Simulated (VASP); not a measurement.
# Si (Ibca) in VASP: single point with PBEsol

Aim: the single point of Si with PBEsol.

Everything below comes from runs of VASP 6.6.1. Logs are shortened: lines on timing, memory, paths and dates and some standing lists are left out, and cuts for length are marked.

### Step 1. The cell of the first run

Symmetry: Ibca, No. 73, orthorhombic system. The conventional cell has a = 6.404 Å, b = 6.404 Å, c = 6.560 Å, α = 90.00°, β = 90.00°, γ = 90.00°. Si (site symmetry 1) has 4 Si at 2.29 to 2.34 Å within 3.0 Å.

### Step 2. Single point, PBEsol (16.81 Å³/atom)

INCAR reads:

```
PREC = Accurate
ENCUT = 520
EDIFF = 1E-6
ISMEAR = 0
SIGMA = 0.15
LREAL = F
LASPH = T
NELM = 60
ALGO = Normal
ISIF = 2
LWAVE = F
LCHARG = T
GGA = PS
LELF = T
LVHAR = T
NBANDS = 26
```

KPOINTS reads:

```
Automatic mesh
0
Gamma
  10 10 10
```

POSCAR reads:

```
Si
1.0
   -3.2019835702      3.2019835702      3.2801119694
    3.2019835702     -3.2019835702      3.2801119694
    3.2019835702      3.2019835702     -3.2801119694
Si
8
Direct
    0.2047947401      0.2047947401      0.2047947401
    0.5000000000      0.0000000000      0.2952052599
    0.2952052599      0.5000000000      0.0000000000
    0.0000000000      0.2952052599      0.5000000000
    0.7952052599      0.7952052599      0.7952052599
    0.5000000000      0.0000000000      0.7047947401
    0.7047947401      0.5000000000      0.0000000000
    0.0000000000      0.7047947401      0.5000000000
```

Potentials or basis: VASP PAW PBE potentials, release 64 (Si).

The run is started by

```bash
> cat potpaw_PBE.64/Si/POTCAR > POTCAR
> mpirun -np 1 vasp_std > vasp.out
```

OUTCAR:

```text
PREC = Accurate
   ENCUT = 520
   EDIFF = 1E-6
   ISMEAR = 0
   LREAL = F
   LASPH = T
   NELM = 60
   ISIF = 2
   GGA = PS

 ion  position               nearest neighbor table
   1  0.205  0.205  0.205-   5 2.29   2 2.30   4 2.32   3 2.34
   2  0.500  0.000  0.295-   6 2.29   1 2.30   3 2.32   4 2.34
   3  0.295  0.500  0.000-   7 2.29   4 2.30   2 2.32   1 2.34
   4  0.000  0.295  0.500-   8 2.29   3 2.30   1 2.32   2 2.34
   5  0.795  0.795  0.795-   1 2.29   6 2.30   8 2.32   7 2.34
   6  0.500  0.000  0.705-   2 2.29   5 2.30   7 2.32   8 2.34
   7  0.705  0.500  0.000-   3 2.29   8 2.30   6 2.32   5 2.34
   8  0.000  0.705  0.500-   4 2.29   7 2.30   5 2.32   6 2.34

  LATTYP: Found a body centered tetragonal cell.
 ALAT       =     6.4039671404
 C/A-ratio  =     1.0244000000

  Lattice vectors:

 A1 = (  -3.2019835702,   3.2019835702,   3.2801119694)
 A2 = (   3.2019835702,  -3.2019835702,   3.2801119694)
 A3 = (   3.2019835702,   3.2019835702,  -3.2801119694)

Analysis of symmetry for initial positions (statically):
=====================================================================
 Subroutine PRICEL returns:
 Original cell was already a primitive cell.

 Routine SETGRP: Setting up the symmetry group for a
 body centered tetragonal supercell.

 Subroutine GETGRP returns: Found  8 space group operations
 (whereof  2 operations were pure point group operations)
 out of a pool of 16 trial point group operations.

The static configuration has the point symmetry S_2 .
 The point group associated with its full space group is D_2h.

Analysis of symmetry for dynamics (positions and initial velocities):
=====================================================================
 Subroutine PRICEL returns:
 Original cell was already a primitive cell.

 Routine SETGRP: Setting up the symmetry group for a
 body centered tetragonal supercell.

 Subroutine GETGRP returns: Found  8 space group operations
 (whereof  2 operations were pure point group operations)
 out of a pool of 16 trial point group operations.

The dynamic configuration has the point symmetry S_2 .
 The point group associated with its full space group is D_2h.

 Subroutine INISYM returns: Found  8 space group operations
 (whereof  2 operations are pure point group operations),
 and found     1 'primitive' translations
[... 109 lines left out ...]
   EDIFFG = 0.1E-04   stopping-criterion for IOM
   NSW    =      0    number of steps for IOM
   IBRION =     -1    ionic relax: 0-MD 1-quasi-New 2-CG
   NFREE  =      0    steps in history (QN), initial steepest desc. (CG)
   ISIF   =      2    stress and relaxation
   ISYM   =      2    0-nonsym 1-usesym 2-fastsym
   POTIM  = 0.5000    time-step for ionic-motion
   TEBEG  =    0.0;   TEEND  =   0.0 temperature during run
   PSTRESS=    0.0 pullay stress
   NELECT =      32.0000    total number of electrons
   NUPDOWN=      -1.0000    fix difference up-down
   EMIN   =  10.00;   EMAX   =-10.00  energy-range for DOS
   EFERMI =   0.00;   METHOD = LEGACY
   ISMEAR =     0;   SIGMA  =   0.15  broadening in eV -4-tet -1-fermi 0-gaus
   EFERMI_NEDOS =   21; number of points for ismear=-14 and -15
   IALGO  =     38    algorithm
   IMIX   =      4    mixing-type and parameters
     AMIX     =   0.40;   BMIX     =  1.00
     AMIX_MAG =   1.60;   BMIX_MAG =  1.00
  volume/ion in A,a.u.               =      16.81       113.47
  Fermi-wavevector in a.u.,A,eV,Ry     =   1.014369  1.916879 13.999633  1.028944
  Thomas-Fermi vector in A             =   2.147592
   LORBIT       =      0    0 simple, 1 ext, 2 COOP (PROOUT), +10 PAW based schemes
   GGA     = PS    functional components
   LHFCALC =     F    Hartree Fock is set to
   AEXX    =    0.0000 exact exchange contribution
   IVDW    =     0    specifies the selected vdW correction
   LEPSILON=     F    determine dielectric tensor
   LRPA    =     F    only Hartree local field effects (RPA)
 non-spin polarized calculation
 Gauss-broadening in eV      SIGMA  =   0.15
  energy-cutoff  :      520.00
  volume of cell :      134.52
 maximum number of plane-waves:      3637
 NGX is ok and might be reduce to    42

 number of electron      31.9999998 magnetization

 Free energy of the ion-electron system (eV)
  ---------------------------------------------------
  ext. energy  EPLUGINS =         0.00000000
  ---------------------------------------------------
  free energy    TOTEN  =       -44.77251882 eV

  energy without entropy =      -44.75994678  energy(sigma->0) =      -44.76623280

 E-fermi :   7.9394     XC(G=0): -10.4040

 val. band max:        7.9343277597   @ k =  -0.1000   0.5000   0.5000
 cond. band min:       7.9470449191   @ k =   0.5000   0.5000   0.4000
 fundamental gap:      0.0127171594
 Fermi energy:         7.9394097349

 k-point     1 :       0.0000    0.0000    0.0000
  band No.  band energies     occupation
      1      -5.3393      2.00000
      2      -0.5020      2.00000
      3      -0.2687      2.00000
      4      -0.2160      2.00000
      5      -0.0392      2.00000
      6       1.2218      2.00000
[... 685 lines left out ...]
     25      12.9793      0.00000
     26      13.2969      0.00000

 [... further k-points ...]

------------------------ aborting loop because EDIFF is reached ----------------------------------------

  FORCE on cell =-STRESS in cart. coord.  units (eV):
  Direction    XX          YY          ZZ          XY          YZ          ZX
  --------------------------------------------------------------------------------------
  -------------------------------------------------------------------------------------
  Total        7.8762999      7.8987035      4.5192789      0.0000000      0.0000000      0.0000000
  in kB       93.8093163     94.0761493     53.8260942      0.0000000      0.0000000      0.0000000
  external PRESSURE =      80.5705199 kB  Pullay stress =       0.0000000 kB

 VOLUME and BASIS-vectors are now :
 -----------------------------------------------------------------------------
  energy-cutoff  :      520.00
  volume of cell :      134.52
      direct lattice vectors                 reciprocal lattice vectors
    -3.201983570  3.201983570  3.280111969     0.000000000  0.156153206  0.152433821
     3.201983570 -3.201983570  3.280111969     0.156153206  0.000000000  0.152433821
     3.201983570  3.201983570 -3.280111969     0.156153206  0.156153206  0.000000000

 POSITION                                       TOTAL-FORCE (eV/Angst)
 -----------------------------------------------------------------------------------
      0.65575      0.65575      0.67175         0.253325      0.008478      0.292549
     -0.65575      2.54623      0.67175        -0.253325     -0.008478      0.292549
      0.65575     -0.65575      2.60836         0.253325     -0.008478     -0.292549
      2.54623      0.65575     -0.67175        -0.253325      0.008478     -0.292549
      2.54623      2.54623      2.60836        -0.253325     -0.008478     -0.292549
      0.65575      3.85773     -0.67175         0.253325      0.008478     -0.292549
     -0.65575      0.65575      3.95186        -0.253325      0.008478      0.292549
      3.85773     -0.65575      0.67175         0.253325     -0.008478      0.292549
 -----------------------------------------------------------------------------------
    total drift:                                0.000000     -0.000000      0.000000

  FREE ENERGIE OF THE ION-ELECTRON SYSTEM (eV)
  ---------------------------------------------------
  free  energy   TOTEN  =       -44.7725188179 eV

  energy  without entropy=      -44.7599467798  energy(sigma->0) =      -44.76623280
```

stdout:

```text
POSCAR found type information on POSCAR Si
 POSCAR found :  1 types and       8 ions
 scaLAPACK will be used
 -----------------------------------------------------------------------------
|                                                                             |
|                                                                             |
|     You enforced a specific xc type in the INCAR file but a different       |
|     I HOPE YOU KNOW WHAT YOU ARE DOING!                                     |
|                                                                             |
 -----------------------------------------------------------------------------

 LDA part: xc-table for (Slater+PW92), standard interpolation
 POSCAR, INCAR and KPOINTS ok, starting setup
 FFT: planning ... GRIDC
 FFT: planning ... GRID_SOFT
 FFT: planning ... GRID
 WAVECAR not read
 entering main loop
```

Wall time 14 min (1 thread of Intel Xeon 8259CL, shared host); peak memory 0.53 GiB.

Results:

```yaml
Free_energy: -44.7725 eV
Pressure: 8.1 GPa
Largest_force: 0.387 eV/Å
Band_gap_on_the_k_mesh: zero (bands 16 and 17 overlap by 0.35 eV)
```

Forces in eV/Å, atoms in the order of the input:
```
Si   0.253  0.008  0.293
Si  -0.253 -0.008  0.293
Si   0.253 -0.008 -0.293
Si  -0.253  0.008 -0.293
Si  -0.253 -0.008 -0.293
Si   0.253  0.008 -0.293
Si  -0.253  0.008  0.293
Si   0.253 -0.008  0.293
```

Levels at points of the mesh, in eV from the Fermi level:
```
           k point  band 12  band 13  band 14  band 15  band 16  band 17  band 18  band 19  band 20  band 21
(0.00, 0.00, 0.00)    -4.48    -4.40    -1.63    -1.38    -0.73     1.40     1.92     1.96     3.82     4.04
(0.50, 0.00, 0.00)    -2.79    -2.17    -2.17    -1.23    -1.23     0.20     0.20     2.19     2.19     2.29
(0.00, 0.50, 0.00)    -2.71    -2.23    -2.23    -1.39    -1.39     0.43     0.43     2.12     2.12     2.23
(0.50, 0.50, 0.00)    -2.74    -2.19    -2.19    -1.41    -1.41     0.35     0.35     1.99     1.99     2.20
(0.50, 0.50, 0.50)    -2.74    -2.73    -0.63     0.20     0.33     0.46     2.81     2.87     2.95     3.13
```

Caveat: the cell stands under pressure; semilocal functionals underestimate gaps, and a narrow one can read as zero; the PAW data sets were made with another functional, which shifts forces and pressure a little.
